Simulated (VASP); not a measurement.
# AlIn2N3 (an interface model) in VASP: settings compared

Aim: see how the results for AlIn2N3 (an interface model) move with the level of theory and the settings. Levels: r2SCAN, PBEsol. Tasks: single point.

Everything below comes from runs of VASP 6.6.1. Logs are shortened: lines on timing, memory, paths and dates and some standing lists are left out, and cuts for length are marked.

## 1. The cell of the first run

The cell holds layers of an interface, 12 atoms: a = 3.537 Å, b = 3.537 Å, c = 15.997 Å, α = 90.00°, β = 90.00°, γ = 120.00°.

## 2. Single point, r2SCAN

File POSCAR:

```
AlIn2N3
1.0
    3.5369290000      0.0000000000      0.0000000000
   -1.7684650000      3.0630700000      0.0000000000
    0.0000000000      0.0000000000     15.9973060000
Al In N
2 4 6
Direct
    0.6666670000      0.3333330000      0.1343880000
    0.3333330000      0.6666670000      0.2768040000
    0.6666670000      0.3333330000      0.4354040000
    0.6666670000      0.3333330000      0.7915410000
    0.3333330000      0.6666670000      0.6135630000
    0.3333330000      0.6666670000      0.9697220000
    0.3333330000      0.6666670000      0.1076220000
    0.3333330000      0.6666670000      0.3946430000
    0.3333330000      0.6666670000      0.7499840000
    0.6666670000      0.3333330000      0.2508620000
    0.6666670000      0.3333330000      0.5719410000
    0.6666670000      0.3333330000      0.9280020000
```

File INCAR.step1:

```
SYSTEM = AlIn2N3
  PREC = Accurate
  ENCUT = 580
  ISMEAR = -1
  SIGMA = 0.05
  LREAL = .False.
  LASPH = .True.
  NELM = 120
  NBANDS = 56
  GGA = PE
  ALGO = Normal
  EDIFF = 1E-5
  LWAVE = .True.
  LCHARG = .False.
  GGA_COMPAT = .False.
```

File INCAR.step2:

```
SYSTEM = AlIn2N3
  PREC = Accurate
  ENCUT = 580
  EDIFF = 1E-6
  ISMEAR = -1
  SIGMA = 0.05
  LREAL = .False.
  LASPH = .True.
  NELM = 120
  ALGO = Normal
  ISIF = 2
  LWAVE = .False.
  LCHARG = .False.
  METAGGA = R2SCAN
  LMIXTAU = .True.
  NBANDS = 56
  ISTART = 1
  GGA_COMPAT = .False.
```

File KPOINTS:

```
regular mesh
0
Gamma
  4 4 1
  0 0 0
```

Potentials or basis: VASP PAW PBE potentials, release 64 (Al, In_d, N).

On the command line:

```bash
$ cat potpaw_PBE.64/Al/POTCAR potpaw_PBE.64/In_d/POTCAR potpaw_PBE.64/N/POTCAR > POTCAR
$ cp INCAR.step1 INCAR
$ mpirun -np 1 vasp_std > vasp.out
$ cp INCAR.step2 INCAR
$ mpirun -np 1 vasp_std > vasp.out
```

OUTCAR:

```text
SYSTEM = AlIn2N3
   PREC = Accurate
   ENCUT = 580
   EDIFF = 1E-6
   ISMEAR = -1
   LREAL = .False.
   LASPH = .True.
   NELM = 120
   ISIF = 2
   METAGGA = R2SCAN
   ISTART = 1

 ion  position               nearest neighbor table
   1  0.667  0.333  0.134-  10 1.86   7 2.09   7 2.09   7 2.09   2 3.06   2 3.06   2 3.06   6 3.33
                             6 3.33   6 3.33
   2  0.333  0.667  0.277-   8 1.89  10 2.08  10 2.08  10 2.08   1 3.06   1 3.06   1 3.06   3 3.26
                             3 3.26   3 3.26
   3  0.667  0.333  0.435-   8 2.14   8 2.14   8 2.14  11 2.18   2 3.26   2 3.26   2 3.26   5 3.51
                             5 3.51   5 3.51
   4  0.667  0.333  0.792-   9 2.15   9 2.15   9 2.15  12 2.18   5 3.50   5 3.50   5 3.50   6 3.51
                             6 3.51   6 3.51
   5  0.333  0.667  0.614-  11 2.15  11 2.15  11 2.15   9 2.18   4 3.50   4 3.50   4 3.50   3 3.51
                             3 3.51   3 3.51
   6  0.333  0.667  0.970-  12 2.15  12 2.15  12 2.15   7 2.21   1 3.33   1 3.33   1 3.33   4 3.51
                             4 3.51   4 3.51
   7  0.333  0.667  0.108-   1 2.09   1 2.09   1 2.09   6 2.21
   8  0.333  0.667  0.395-   2 1.89   3 2.14   3 2.14   3 2.14
   9  0.333  0.667  0.750-   4 2.15   4 2.15   4 2.15   5 2.18
  10  0.667  0.333  0.251-   1 1.86   2 2.08   2 2.08   2 2.08
  11  0.667  0.333  0.572-   5 2.15   5 2.15   5 2.15   3 2.18
  12  0.667  0.333  0.928-   6 2.15   6 2.15   6 2.15   4 2.18

  LATTYP: Found a hexagonal cell.
 ALAT       =     3.5369290000
 C/A-ratio  =     4.5229367058

  Lattice vectors:

 A1 = (   3.5369290000,   0.0000000000,   0.0000000000)
 A2 = (  -1.7684650000,   3.0630700000,   0.0000000000)
 A3 = (   0.0000000000,   0.0000000000,  15.9973060000)

Analysis of symmetry for initial positions (statically):
=====================================================================
 Subroutine PRICEL returns:
 Original cell was already a primitive cell.

 Routine SETGRP: Setting up the symmetry group for a
 hexagonal supercell.

 Subroutine GETGRP returns: Found  6 space group operations
 (whereof  6 operations were pure point group operations)
 out of a pool of 24 trial point group operations.

The static configuration has the point symmetry C_3v.

Analysis of symmetry for dynamics (positions and initial velocities):
=====================================================================
[... 118 lines left out ...]
   TEBEG  =    0.0;   TEEND  =   0.0 temperature during run
   PSTRESS=    0.0 pullay stress
   NELECT =      88.0000    total number of electrons
   NUPDOWN=      -1.0000    fix difference up-down
   EMIN   =  10.00;   EMAX   =-10.00  energy-range for DOS
   EFERMI =   0.00;   METHOD = LEGACY
   ISMEAR =    -1;   SIGMA  =   0.05  broadening in eV -4-tet -1-fermi 0-gaus
   EFERMI_NEDOS =   21; number of points for ismear=-14 and -15
   IALGO  =     38    algorithm
   IMIX   =      4    mixing-type and parameters
     AMIX     =   0.40;   BMIX     =  1.00
     AMIX_MAG =   1.60;   BMIX_MAG =  1.00
  volume/ion in A,a.u.               =      14.44        97.46
  Fermi-wavevector in a.u.,A,eV,Ry     =   1.306048  2.468072 23.208279  1.705760
  Thomas-Fermi vector in A             =   2.436876
   LORBIT       =      0    0 simple, 1 ext, 2 COOP (PROOUT), +10 PAW based schemes
   METAGGA = R2SCAN    functional components
   LHFCALC =     F    Hartree Fock is set to
   AEXX    =    0.0000 exact exchange contribution
   IVDW    =     0    specifies the selected vdW correction
   LEPSILON=     F    determine dielectric tensor
   LRPA    =     F    only Hartree local field effects (RPA)
 non-spin polarized calculation
  energy-cutoff  :      580.00
  volume of cell :      173.31
 maximum number of plane-waves:      5525
 NGX is ok and might be reduce to    28
   NGX = 13   NGY = 13   NGZ = 63

 number of electron      88.0000017 magnetization

 Free energy of the ion-electron system (eV)
  ---------------------------------------------------
  ext. energy  EPLUGINS =         0.00000000
  ---------------------------------------------------
  free energy    TOTEN  =      -164.22951745 eV

  energy without entropy =     -164.22924694  energy(sigma->0) =     -164.22938220

 E-fermi :   6.3796     XC(G=0): -11.2038

 val. band max:        6.0541525645   @ k =   0.0000   0.0000   0.0000
 cond. band min:       6.6697209325   @ k =   0.0000   0.0000   0.0000
 fundamental gap:      0.6155683680
 Fermi energy:         6.3796174199

 k-point     1 :       0.0000    0.0000    0.0000
  band No.  band energies     occupation
      1      -9.6755      2.00000
      2      -9.5979      2.00000
      3      -9.4558      2.00000
      4      -9.2616      2.00000
      5      -9.1115      2.00000
      6      -8.2876      2.00000
[... 225 lines left out ...]
     55      13.3322      0.00000
     56      13.4611      0.00000

------------------------ aborting loop because EDIFF is reached ----------------------------------------

  FORCE on cell =-STRESS in cart. coord.  units (eV):
  Direction    XX          YY          ZZ          XY          YZ          ZX
  --------------------------------------------------------------------------------------
  -------------------------------------------------------------------------------------
  Total      -10.1366290    -10.1366266      0.7033538      0.0000017      0.0000000     -0.0000000
  in kB      -93.7074283    -93.7074060      6.5021096      0.0000153      0.0000000     -0.0000000
  external PRESSURE =     -60.3042416 kB  Pullay stress =       0.0000000 kB

 VOLUME and BASIS-vectors are now :
 -----------------------------------------------------------------------------
  energy-cutoff  :      580.00
  volume of cell :      173.31
      direct lattice vectors                 reciprocal lattice vectors
     3.536929000  0.000000000  0.000000000     0.282731149  0.163234971  0.000000000
    -1.768465000  3.063070000  0.000000000     0.000000000  0.326469849  0.000000000
     0.000000000  0.000000000 15.997306000     0.000000000  0.000000000  0.062510525

 POSITION                                       TOTAL-FORCE (eV/Angst)
 -----------------------------------------------------------------------------------
      1.76847      1.02102      2.14985         0.000000     -0.000000      0.203108
     -0.00000      2.04205      4.42812         0.000000     -0.000000      0.178038
      1.76847      1.02102      6.96529        -0.000000      0.000000     -0.034607
      1.76847      1.02102     12.66252        -0.000000      0.000000     -0.026259
     -0.00000      2.04205      9.81536         0.000000     -0.000000     -0.018960
     -0.00000      2.04205     15.51294         0.000000     -0.000000     -0.049625
     -0.00000      2.04205      1.72166         0.000000      0.000000      0.015128
     -0.00000      2.04205      6.31322        -0.000000     -0.000000     -0.174604
     -0.00000      2.04205     11.99772         0.000000      0.000000      0.018868
      1.76847      1.02102      4.01312        -0.000000      0.000000     -0.144702
      1.76847      1.02102      9.14952        -0.000000      0.000000      0.007988
      1.76847      1.02102     14.84553        -0.000000      0.000000      0.025627
 -----------------------------------------------------------------------------------
    total drift:                               -0.000016      0.000010      0.019931

  FREE ENERGIE OF THE ION-ELECTRON SYSTEM (eV)
  ---------------------------------------------------
  free  energy   TOTEN  =      -164.2295174546 eV

  energy  without entropy=     -164.2292469441  energy(sigma->0) =     -164.22938220
```

OUTCAR.step1:

```text
SYSTEM = AlIn2N3
   PREC = Accurate
   ENCUT = 580
   ISMEAR = -1
   LREAL = .False.
   LASPH = .True.
[... 480 lines left out ...]
      1.76847      1.02102      4.01312         0.000000     -0.000000      0.007534
      1.76847      1.02102      9.14952        -0.000000      0.000000     -0.023336
      1.76847      1.02102     14.84553         0.000000     -0.000000     -0.002849
 -----------------------------------------------------------------------------------
    total drift:                               -0.000017      0.000010     -0.000516

  FREE ENERGIE OF THE ION-ELECTRON SYSTEM (eV)
  ---------------------------------------------------
  free  energy   TOTEN  =       -70.8022949958 eV

  energy  without entropy=      -70.7996234739  energy(sigma->0) =      -70.80095923
```

It took 2.7 min on 1 thread of Intel Xeon 6975P-C (Granite Rapids), shared host; peak memory 0.35 GiB.

What came out:

| Item | Value |
| --- | --- |
| Free energy | -164.2295 eV |
| Pressure | -6.0 GPa |
| Largest force | 0.203 eV/Å |
| Band gap on the k mesh | 0.62 eV, direct |

Forces on the atoms (eV/Å):
```
Al   0.000  0.000  0.203
Al   0.000  0.000  0.178
In   0.000  0.000 -0.035
In   0.000  0.000 -0.026
In   0.000  0.000 -0.019
In   0.000  0.000 -0.050
N    0.000  0.000  0.015
N    0.000  0.000 -0.175
N    0.000  0.000  0.019
N    0.000  0.000 -0.145
N    0.000  0.000  0.008
N    0.000  0.000  0.026
```

Stress tensor (GPa, compression positive):
```
-9.37  0.00  0.00
 0.00 -9.37  0.00
 0.00  0.00  0.65
```

Caveat: the k points lie up to 0.51 Å⁻¹ apart; the PAW data sets were made with another functional, which shifts forces and pressure a little; spin-orbit coupling is left out, which moves the levels of the heavy elements.

## 3. Single point, PBEsol

This run uses another cell than the first one, of 14.26 Å³/atom, 0.987 times its volume.

File INCAR:

```
SYSTEM = AlIn2N3
ALGO = Normal ; EDIFF = 1E-6
ENCUT = 520 ; GGA = PS
GGA_COMPAT = .FALSE. ; ISIF = 2
ISMEAR = -1 ; LASPH = .TRUE.
LCHARG = .FALSE. ; LREAL = .FALSE.
LWAVE = .FALSE. ; NBANDS = 56
NELM = 120 ; PREC = Accurate
SIGMA = 0.05
```

File KPOINTS:

```
k-points
0
G
  6 6 1
  0 0 0
```

File POSCAR:

```
AlIn2N3
1.0
    3.5369290000      0.0000000000      0.0000000000
   -1.7684650000      3.0630700000      0.0000000000
    0.0000000000      0.0000000000     15.7970540000
Al In N
2 4 6
Direct
    0.6666670000      0.3333330000      0.1408110000
    0.3333330000      0.6666670000      0.2824720000
    0.6666670000      0.3333330000      0.4329840000
    0.6666670000      0.3333330000      0.7913240000
    0.3333330000      0.6666670000      0.6121540000
    0.3333330000      0.6666670000      0.9704930000
    0.3333330000      0.6666670000      0.1073790000
    0.3333330000      0.6666670000      0.3907010000
    0.3333330000      0.6666670000      0.7490400000
    0.6666670000      0.3333330000      0.2490400000
    0.6666670000      0.3333330000      0.5698700000
    0.6666670000      0.3333330000      0.9282090000
```

Potentials or basis: VASP PAW PBE potentials, release 64 (Al, In_d, N).

On the command line:

```bash
$ cat potpaw_PBE.64/Al/POTCAR potpaw_PBE.64/In_d/POTCAR potpaw_PBE.64/N/POTCAR > POTCAR
$ mpirun -np 1 vasp_std > vasp.out
```

Run time: 52 s. Hardware: 1 thread of Intel Xeon 6975P-C (Granite Rapids), shared host; peak memory 0.31 GiB.

It converged, with:

* Free energy: -75.3725 eV
* Pressure: -2.2 GPa
* Largest force: 4.187 eV/Å
* Band gap on the k mesh: 0.42 eV, direct

Forces in eV/Å, atoms in the order of the input:
```
Al   0.000  0.000 -3.800
Al   0.000  0.000 -4.187
In   0.000  0.000  0.243
In   0.000  0.000  0.170
In   0.000  0.000  0.188
In   0.000  0.000  0.113
N    0.000  0.000  0.662
N    0.000  0.000  3.318
N    0.000  0.000 -0.171
N    0.000  0.000  3.835
N    0.000  0.000 -0.180
N    0.000  0.000 -0.190
```

Stress tensor (GPa, compression positive):
```
-9.29  0.00  0.00
 0.00 -9.29  0.00
 0.00  0.00 11.86
```

Levels at points of the mesh, in eV from the valence-band top:
```tsv
k point	band 41	band 42	band 43	band 44	band 45	band 46	band 47	band 48
(0.00, 0.00, 0.00)	-0.32	-0.16	0.00	0.00	0.42	1.99	2.34	2.72
(0.50, 0.00, 0.00)	-1.25	-1.20	-0.87	-0.78	3.22	3.40	3.97	4.17
```

Caveat: the PAW data sets were made with another functional, which shifts forces and pressure a little; spin-orbit coupling is left out, which moves the levels of the heavy elements.

## 4. Single point, PBEsol

File INCAR:

```
ALGO = Normal
EDIFF = 1E-6
ENCUT = 520
GGA = PS
GGA_COMPAT = False
ISIF = 2
ISMEAR = -1
LASPH = True
LCHARG = True
LELF = True
LREAL = False
LVHAR = True
LWAVE = False
NBANDS = 56
NELM = 120
PREC = Accurate
SIGMA = 0.05
```

File KPOINTS:

```
k-points
0
Gamma
  6 6 1
```

File POSCAR:

```
AlIn2N3
1.0
    3.5369287890      0.0000002887      0.0000000000
   -1.7684646445      3.0630700384      0.0000000000
    0.0000000000      0.0000000000     15.9973056126
Al In N
2 4 6
Direct
    0.6666670000      0.3333330000      0.1343880000
    0.3333330000      0.6666670000      0.2768040000
    0.6666670000      0.3333330000      0.4354040000
    0.6666670000      0.3333330000      0.7915410000
    0.3333330000      0.6666670000      0.6135630000
    0.3333330000      0.6666670000      0.9697220000
    0.3333330000      0.6666670000      0.1076220000
    0.3333330000      0.6666670000      0.3946430000
    0.3333330000      0.6666670000      0.7499840000
    0.6666670000      0.3333330000      0.2508620000
    0.6666670000      0.3333330000      0.5719410000
    0.6666670000      0.3333330000      0.9280020000
```

On the command line:

```bash
$ cat potpaw_PBE.64/Al/POTCAR potpaw_PBE.64/In_d/POTCAR potpaw_PBE.64/N/POTCAR > POTCAR
$ mpirun -np 1 vasp_std > vasp.out
```

Run time: 48 s. Hardware: 1 thread of Intel Xeon 6975P-C (Granite Rapids), shared host; peak memory 0.31 GiB.

The run converged. Its results:

- Free energy: -75.9265 eV
- Pressure: -6.4 GPa
- Largest force: 0.021 eV/Å
- Band gap on the k mesh: 0.30 eV, direct

Forces on the atoms (eV/Å):
```
Al   0.000  0.000 -0.021
Al   0.000  0.000 -0.011
In   0.000  0.000 -0.005
In   0.000  0.000  0.001
In   0.000  0.000  0.001
In   0.000  0.000 -0.003
N    0.000  0.000  0.018
N    0.000  0.000  0.002
N    0.000  0.000 -0.001
N    0.000  0.000  0.015
N    0.000  0.000  0.002
N    0.000  0.000  0.003
```

Stress tensor (GPa, compression positive):
```
-9.69  0.00  0.00
 0.00 -9.69  0.00
 0.00  0.00  0.20
```

Levels at points of the mesh, in eV from the valence-band top:
| k point | band 42 | band 43 | band 44 | band 45 | band 46 | band 47 |
| --- | --- | --- | --- | --- | --- | --- |
| (0.00, 0.00, 0.00) | -0.17 | 0.00 | 0.00 | 0.30 | 1.90 | 2.22 |
| (0.50, 0.00, 0.00) | -1.27 | -0.96 | -0.89 | 2.99 | 3.26 | 3.73 |

Caveat: the PAW data sets were made with another functional, which shifts forces and pressure a little; spin-orbit coupling is left out, which moves the levels of the heavy elements.

## 5. Overview

```csv
level,cell,k mesh,cutoff (eV),gap on the mesh (eV),pressure (GPa),largest force (eV/Å)
r2SCAN,"a = 3.537, b = 3.537, c = 15.997 Å, angles 90.0, 90.0, 120.0°, 12 atoms",4 × 4 × 1,580,0.62,-6.0,0.20
PBEsol,"a = 3.537, b = 3.537, c = 15.797 Å, angles 90.0, 90.0, 120.0°, 12 atoms",6 × 6 × 1,520,0.42,-2.2,4.19
PBEsol,"a = 3.537, b = 3.537, c = 15.997 Å, angles 90.0, 90.0, 120.0°, 12 atoms",6 × 6 × 1,520,0.30,-6.4,0.02
```

Alike in all rows: task single point; potentials or basis VASP PAW PBE potentials, release 64 (Al, In_d, N); no spin polarisation; smearing fermi-dirac 0.05 eV.

Caveats: some runs use coarse meshes; the PAW data sets were made with another functional, which shifts forces and pressure a little; spin-orbit coupling is left out, which moves the levels of the heavy elements.

Total energies depend on the potentials used, so only differences within one code and one set of settings carry meaning.
